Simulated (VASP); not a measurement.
# CuSi16 (a cell with a defect) in VASP: notebook

The runs below take CuSi16 (a cell with a defect) through single point, with PBEsol.

Everything below comes from runs of VASP 6.6.1. Logs are shortened: lines on timing, memory, paths and dates and some standing lists are left out, and cuts for length are marked.

### 1 The cell of the first run

The cell holds a defect, 17 atoms: a = 7.679 Å, b = 7.679 Å, c = 7.679 Å, α = 60.00°, β = 60.00°, γ = 60.00°.

### 2 Single point, PBEsol

INCAR

```
ALGO = Normal
EDIFF = 1E-6
ENCUT = 520
GGA = PS
GGA_COMPAT = False
ISIF = 2
ISMEAR = 0
LASPH = True
LCHARG = False
LREAL = False
LWAVE = False
NBANDS = 52
NELECT = 74.0
NELM = 120
PREC = Accurate
SIGMA = 0.05
```

KPOINTS

```
k-points
0
Gamma
  1 1 1
```

POSCAR

```
CuSi16
1.0
    0.0000000000      5.4300000000      5.4300000000
    5.4300000000      0.0000000000      5.4300000000
    5.4300000000      5.4300000000      0.0000000000
Si Cu
16 1
Direct
    0.1091099448     -0.0653874770      0.0356648250
   -0.0975698895     -0.1126380295      0.4133866483
   -0.2095296501      0.0337206262      0.6680300184
    0.2702599448      0.0012129834      0.6676603131
   -0.1235192449      0.8220665746     -0.0123466851
    0.3561004604      0.6383459484     -0.2836800184
    0.2682598527      0.2733968692      0.3143830571
    0.0578737569      0.6777148250      0.6904555249
    0.4651648250     -0.0203734807      0.1148815838
    0.7379739411      0.1144177716      0.0862814917
    0.5663228361      0.1244970534      0.4762661142
    0.4035282689      0.2127209024      0.7820848066
    0.4932458564      0.4504055249     -0.0075510129
    0.4653984346      0.6797280847      0.1287943831
    0.3512781768      0.4960422652      0.4792533149
    0.6012194291      0.8395035912      0.4159757827
    1.0361841621      0.1487721915      0.3413044199
```

Potentials or basis: VASP PAW PBE potentials, release 64 (Si, Cu).

On the command line:

```console
$ cat potpaw_PBE.64/Si/POTCAR potpaw_PBE.64/Cu/POTCAR > POTCAR
$ mpirun -np 1 vasp_gam > vasp.out
```

OUTCAR:

```text
EDIFF = 1E-6
   ENCUT = 520
   GGA = PS
   ISIF = 2
   ISMEAR = 0
   LASPH = True
   LREAL = False
   NELECT = 74.0
   NELM = 120
   PREC = Accurate

 ion  position               nearest neighbor table
   1  0.109  0.935  0.036-   4 2.34  10 2.38   2 2.45   5 2.57  14 2.65  12 3.12
   2  0.902  0.887  0.413-  11 2.27   3 2.32   8 2.40  17 2.40   1 2.45  16 2.51  10 2.75
   3  0.790  0.034  0.668-  17 2.31   2 2.32   5 2.38  11 2.43   8 2.45  12 2.45   9 3.04
   4  0.270  0.001  0.668-   1 2.34  11 2.38   6 2.39   7 2.46  16 2.46  12 2.91
   5  0.876  0.822  0.988-  10 2.29   3 2.38   8 2.49   1 2.57   9 2.58  16 2.92
   6  0.356  0.638  0.716-   8 2.25  13 2.31   4 2.39  16 2.50  15 2.57  12 2.90
   7  0.268  0.273  0.314-  17 2.30  13 2.38   4 2.46  11 2.63   9 2.73  10 3.00  15 3.00  16 3.02

   8  0.058  0.678  0.690-   6 2.25  15 2.26   2 2.40   3 2.45   5 2.49
   9  0.465  0.980  0.115-  14 2.25  12 2.40  16 2.53   5 2.58  10 2.64   7 2.73  17 2.80   3 3.04

  10  0.738  0.114  0.086-   5 2.29  13 2.31   1 2.38  16 2.49  11 2.63   9 2.64   2 2.75   7 3.00

  11  0.566  0.124  0.476-   2 2.27  12 2.31  16 2.32   4 2.38   3 2.43  15 2.49  10 2.63   7 2.63

  12  0.404  0.213  0.782-  15 2.30  11 2.31   9 2.40   3 2.45   6 2.90   4 2.91   1 3.12
  13  0.493  0.450  0.992-   6 2.31  10 2.31  14 2.34   7 2.38
  14  0.465  0.680  0.129-   9 2.25  15 2.25  13 2.34   1 2.65
  15  0.351  0.496  0.479-  14 2.25   8 2.26  12 2.30  11 2.49   6 2.57   7 3.00
  16  0.601  0.840  0.416-  11 2.32   4 2.46  10 2.49   6 2.50   2 2.51   9 2.53   5 2.92   7 3.02

  17  0.036  0.149  0.341-   7 2.30   3 2.31   2 2.40   9 2.80

  LATTYP: Found a face centered cubic cell.
 ALAT       =    10.8600000000

  Lattice vectors:

 A1 = (   0.0000000000,   5.4300000000,   5.4300000000)
 A2 = (   5.4300000000,   0.0000000000,   5.4300000000)
 A3 = (   5.4300000000,   5.4300000000,   0.0000000000)

Analysis of symmetry for initial positions (statically):
=====================================================================
 Subroutine PRICEL returns:
 Original cell was already a primitive cell.

 Routine SETGRP: Setting up the symmetry group for a
 face centered cubic supercell.

 Subroutine GETGRP returns: Found  1 space group operations
 (whereof  1 operations were pure point group operations)
 out of a pool of 48 trial point group operations.

The static configuration has the point symmetry C_1 .

Analysis of symmetry for dynamics (positions and initial velocities):
=====================================================================
 Subroutine PRICEL returns:
 Original cell was already a primitive cell.

 Routine SETGRP: Setting up the symmetry group for a
 face centered cubic supercell.

 Subroutine GETGRP returns: Found  1 space group operations
 (whereof  1 operations were pure point group operations)
 out of a pool of 48 trial point group operations.

The dynamic configuration has the point symmetry C_1 .

 Subroutine INISYM returns: Found  1 space group operations
 (whereof  1 operations are pure point group operations),
 and found     1 'primitive' translations

----------------------------------------------------------------------------------------

                                     Primitive cell

  volume of cell :     320.2060

  direct lattice vectors                    reciprocal lattice vectors
     0.000000000  5.430000000  5.430000000    -0.092081031  0.092081031  0.092081031
     5.430000000  0.000000000  5.430000000     0.092081031 -0.092081031  0.092081031
     5.430000000  5.430000000  0.000000000     0.092081031  0.092081031 -0.092081031

  length of vectors
     7.679179644  7.679179644  7.679179644     0.159489025  0.159489025  0.159489025

  position of ions in fractional coordinates (direct lattice)
     0.109109945  0.934612523  0.035664825
     0.902430110  0.887361971  0.413386648
     0.790470350  0.033720626  0.668030018
     0.270259945  0.001212983  0.667660313
     0.876480755  0.822066575  0.987653315
     0.356100460  0.638345948  0.716319982
[... 9 lines left out ...]
     0.601219429  0.839503591  0.415975783
     0.036184162  0.148772192  0.341304420

  ion indices of the primitive-cell ions
   primitive index   ion index
                 1           1
                 2           2
                 3           3
                 4           4
                 5           5
                 6           6
[... 9 lines left out ...]
                16          16
                17          17

----------------------------------------------------------------------------------------

 KPOINTS: k-points

Automatic generation of k-mesh.
 Grid dimensions read from file:
 generate k-points for:    1    1    1

 Generating k-lattice:

  Cartesian coordinates                     Fractional coordinates (reciprocal lattice)
    -0.092081031  0.092081031  0.092081031     1.000000000  0.000000000  0.000000000
     0.092081031 -0.092081031  0.092081031     0.000000000  1.000000000  0.000000000
     0.092081031  0.092081031 -0.092081031     0.000000000  0.000000000  1.000000000

  Length of vectors
     0.159489025  0.159489025  0.159489025

  Shift w.r.t. Gamma in fractional coordinates (k-lattice)
     0.000000000  0.000000000  0.000000000

 Subroutine IBZKPT returns following result:
 ===========================================

 Found      1 irreducible k-points:

 Following reciprocal coordinates:
            Coordinates               Weight
  0.000000  0.000000  0.000000      1.000000
   k-points           NKPTS =      1   k-points in BZ     NKDIM =      1   number of bands    NBANDS=     52
   number of dos      NEDOS =    301   number of ions     NIONS =     17
   total plane-waves  NPLWV = 216000
   dimension x,y,z NGX =    60 NGY =   60 NGZ =   60
   dimension x,y,z NGXF=   120 NGYF=  120 NGZF=  120
   ions per type =              16   1
   NGX,Y,Z   is equivalent  to a cutoff of  12.99, 12.99, 12.99 a.u.
   NGXF,Y,Z  is equivalent  to a cutoff of  25.98, 25.98, 25.98 a.u.
 SYSTEM =  unknown system
   PREC   = accura    normal or accurate (medium, high low for compatibility)
   ISTART =      0    job   : 0-new  1-cont  2-samecut
   ICHARG =      2    charge: 1-file 2-atom 10-const
   ISPIN  =      1    spin polarized calculation?
   LNONCOLLINEAR =      F non collinear calculations
   LSORBIT =      F    spin-orbit coupling
   LASPH  =      T    aspherical Exc in radial PAW
   ENCUT  =  520.0 eV  38.22 Ry    6.18 a.u.  14.28 14.28 14.28*2*pi/ulx,y,z
   NELM   =    120;   NELMIN=  2; NELMDL= -5     # of ELM steps
   EDIFF  = 0.1E-05   stopping-criterion for ELM
   LREAL  =      F    real-space projection
   EDIFFG = 0.1E-04   stopping-criterion for IOM
   NSW    =      0    number of steps for IOM
   IBRION =     -1    ionic relax: 0-MD 1-quasi-New 2-CG
   NFREE  =      0    steps in history (QN), initial steepest desc. (CG)
   ISIF   =      2    stress and relaxation
   ISYM   =      2    0-nonsym 1-usesym 2-fastsym
   POTIM  = 0.5000    time-step for ionic-motion
   TEBEG  =    0.0;   TEEND  =   0.0 temperature during run
   PSTRESS=    0.0 pullay stress
   NELECT =      74.0000    total number of electrons
   NUPDOWN=      -1.0000    fix difference up-down
   EMIN   =  10.00;   EMAX   =-10.00  energy-range for DOS
   EFERMI =   0.00;   METHOD = LEGACY
   ISMEAR =     0;   SIGMA  =   0.05  broadening in eV -4-tet -1-fermi 0-gaus
   EFERMI_NEDOS =   21; number of points for ismear=-14 and -15
   IALGO  =     38    algorithm
   IMIX   =      4    mixing-type and parameters
     AMIX     =   0.40;   BMIX     =  1.00
     AMIX_MAG =   1.60;   BMIX_MAG =  1.00
  volume/ion in A,a.u.               =      18.84       127.11
  Fermi-wavevector in a.u.,A,eV,Ry     =   1.004636  1.898488 13.732283  1.009294
  Thomas-Fermi vector in A             =   2.137265
   LORBIT       =      0    0 simple, 1 ext, 2 COOP (PROOUT), +10 PAW based schemes
   GGA     = PS    functional components
   LHFCALC =     F    Hartree Fock is set to
   AEXX    =    0.0000 exact exchange contribution
   IVDW    =     0    specifies the selected vdW correction
   LEPSILON=     F    determine dielectric tensor
   LRPA    =     F    only Hartree local field effects (RPA)
 non-spin polarized calculation
 Gauss-broadening in eV      SIGMA  =   0.05
  energy-cutoff  :      520.00
  volume of cell :      320.21
 maximum number of plane-waves:      4305
 NGX is ok and might be reduce to    60

 number of electron      74.0000001 magnetization

 Free energy of the ion-electron system (eV)
  ---------------------------------------------------
  ext. energy  EPLUGINS =         0.00000000
  ---------------------------------------------------
  free energy    TOTEN  =       -90.08742610 eV

  energy without entropy =      -90.08742610  energy(sigma->0) =      -90.08742610

 E-fermi :   6.0433     XC(G=0):  -9.6588

 val. band max:        5.7569947632   @ k =   0.0000   0.0000   0.0000
 cond. band min:       6.3784333311   @ k =   0.0000   0.0000   0.0000
 fundamental gap:      0.6214385678
 Fermi energy:         6.0432624454

 k-point     1 :       0.0000    0.0000    0.0000
  band No.  band energies     occupation
      1      -7.2250      2.00000
      2      -4.7715      2.00000
      3      -4.5416      2.00000
      4      -4.4791      2.00000
      5      -3.7739      2.00000
      6      -3.2477      2.00000
[... 41 lines left out ...]
     48       8.5842      0.00000
     49       8.7983      0.00000
 [bands above 49 left out]

------------------------ aborting loop because EDIFF is reached ----------------------------------------

  FORCE on cell =-STRESS in cart. coord.  units (eV):
  Direction    XX          YY          ZZ          XY          YZ          ZX
  --------------------------------------------------------------------------------------
  -------------------------------------------------------------------------------------
  Total       15.5471972     -1.1884667     -1.2757132      0.0729343     -0.2869983      4.1694821
  in kB       77.7916897     -5.9465916     -6.3831368      0.3649328     -1.4360199     20.8623494
  external PRESSURE =      21.8206537 kB  Pullay stress =       0.0000000 kB

 VOLUME and BASIS-vectors are now :
 -----------------------------------------------------------------------------
  energy-cutoff  :      520.00
  volume of cell :      320.21
      direct lattice vectors                 reciprocal lattice vectors
     0.000000000  5.430000000  5.430000000    -0.092081031  0.092081031  0.092081031
     5.430000000  0.000000000  5.430000000     0.092081031 -0.092081031  0.092081031
     5.430000000  5.430000000  0.000000000     0.092081031  0.092081031 -0.092081031

 POSITION                                       TOTAL-FORCE (eV/Angst)
 -----------------------------------------------------------------------------------
      5.26861      0.78613      5.66741        -0.060994      0.079511     -0.053475
      7.06307      7.14489      9.71857        -0.435872      0.433346     -0.182861
      3.81051      7.91966      4.47536         0.297714     -0.121336     -0.391099
      3.63198      5.09291      1.47410        -0.094805      0.361217      0.531297
      9.82678     10.12225      9.22311        -0.214580      0.058093     -0.007087
      7.35584      5.82324      5.39984        -0.555606      0.057441      0.330108
[... 9 lines left out ...]
      6.81725      5.52337      7.82313        -0.153282     -0.284975     -0.248128
      2.66112      2.04976      1.00431        -0.227689      0.304599      0.483008
 -----------------------------------------------------------------------------------
    total drift:                               -0.000386     -0.000552      0.000414

  FREE ENERGIE OF THE ION-ELECTRON SYSTEM (eV)
  ---------------------------------------------------
  free  energy   TOTEN  =       -90.0874260969 eV

  energy  without entropy=      -90.0874260969  energy(sigma->0) =      -90.08742610
```

It took 71 s on 1 thread of Intel Xeon (Emerald Rapids), shared host; peak memory 0.47 GiB.

What came out:

* Free energy: -90.0874 eV
* Largest force: 0.791 eV/Å

Forces in eV/Å, atoms in the order of the input:
```
Si  -0.061  0.080 -0.053
Si  -0.436  0.433 -0.183
Si   0.298 -0.121 -0.391
Si  -0.095  0.361  0.531
Si  -0.215  0.058 -0.007
Si  -0.556  0.057  0.330
Si   0.036  0.331  0.082
Si  -0.068 -0.083 -0.426
Si   0.232  0.301  0.332
Si   0.108 -0.125 -0.105
Si   0.510 -0.579  0.172
Si   0.416 -0.269 -0.121
Si   0.120  0.024  0.186
Si   0.121 -0.516 -0.352
Si  -0.031  0.030 -0.229
Si  -0.153 -0.285 -0.248
Cu  -0.228  0.305  0.483
```

Caveat: the k points lie up to 1.00 Å⁻¹ apart, too coarse for converged energies, forces and pressures; the cell carries a net charge on a neutralising background, which shifts energy and pressure; the cell is charged against a uniform background, so pressure and absolute levels hang on convention; the PAW data sets were made with another functional, which shifts forces and pressure a little.

### 3 Single point, PBEsol

INCAR

```
SYSTEM = CuSi16
ALGO     = Normal         ! electronic algorithm
EDIFF    = 1E-6           ! SCF threshold, eV
ENCUT    = 520            ! plane-wave cutoff, eV
GGA      = PS             ! functional
GGA_COMPAT= .False.      
ISIF     = 2              ! what is computed and relaxed
ISMEAR   = 0              ! smearing method
LASPH    = .True.         ! aspherical terms in the spheres
LCHARG   = .False.        ! write CHGCAR
LREAL    = .False.        ! projectors in reciprocal space
LWAVE    = .False.        ! write WAVECAR
NBANDS   = 52             ! bands
NELECT   = 74.0         
NELM     = 120            ! most SCF steps
PREC     = Accurate       ! precision mode
SIGMA    = 0.05           ! smearing width, eV
```

KPOINTS

```
k-points
0
Gamma
  1 1 1
  0 0 0
```

POSCAR

```
CuSi16
1.0
    0.0000000000      5.4300000000      5.4300000000
    5.4300000000      0.0000000000      5.4300000000
    5.4300000000      5.4300000000      0.0000000000
Si Cu
16 1
Direct
    0.0867660221     -0.0041509208     -0.0172755985
    0.1122057090      0.0458014733      0.2434362799
   -0.0956470534     -0.0761286372      0.5914971455
    0.0948383057      0.0586395948      0.6455583794
    0.0115254144      0.4793314917     -0.0176558011
    0.2760899632      0.4497558932      0.0965584715
    0.0022988029      0.4409870166      0.4463638122
    0.0844953959      0.5733602210      0.6217802947
    0.3846433702      0.1712415285     -0.0068512891
    0.7920584715      0.0056562615      0.2937048803
    0.4593964088     -0.0524453959      0.5934879374
    0.5570285451      0.1721029466      0.6289648250
    0.4204980663      0.7165708103     -0.0559962247
    0.6164608656      0.7106536832      0.1001179558
    0.4266991713      0.5686713628      0.4539067219
    0.6688041436      0.7157901473      0.3877034070
    0.7926580110      0.3373392265      0.3055823204
```

Potentials or basis: VASP PAW PBE potentials, release 64 (Si, Cu).

On the command line:

```console
$ cat potpaw_PBE.64/Si/POTCAR potpaw_PBE.64/Cu/POTCAR > POTCAR
$ mpirun -np 1 vasp_gam > vasp.out
```

Run time: 75 s. Hardware: 1 thread of Intel Xeon (Emerald Rapids), shared host; peak memory 0.45 GiB.

The run converged. Its results:

| Property | Result |
| --- | --- |
| Free energy | -87.7012 eV |
| Largest force | 1.348 eV/Å |

Forces in eV/Å, atoms in the order of the input:
```
Si  -0.115  0.278 -0.065
Si  -0.464  0.185  1.252
Si   0.219  0.039  0.192
Si  -0.052 -0.329 -0.071
Si  -0.416  0.169  0.356
Si   0.167  0.095 -0.847
Si  -0.057  0.092  0.327
Si  -0.167 -0.148 -0.781
Si   0.179  0.062 -0.099
Si   0.131  0.288 -0.183
Si  -0.252 -0.164 -0.502
Si  -0.140  0.288 -0.007
Si   0.482 -0.758  0.655
Si  -0.429  0.470  0.339
Si   0.352  0.211  0.158
Si   0.194  0.103 -0.053
Cu   0.366 -0.882 -0.671
```

Levels at points of the mesh, in eV from the Fermi level:
```csv
k point,band 35,band 36,band 37,band 38,band 39,band 40
"(0.00, 0.00, 0.00)",-0.69,-0.50,-0.25,0.40,0.65,0.80
```

Caveat: the k points lie up to 1.00 Å⁻¹ apart, too coarse for converged energies, forces and pressures; the cell carries a net charge on a neutralising background, which shifts energy and pressure; the cell is charged against a uniform background, so pressure and absolute levels hang on convention; the PAW data sets were made with another functional, which shifts forces and pressure a little.
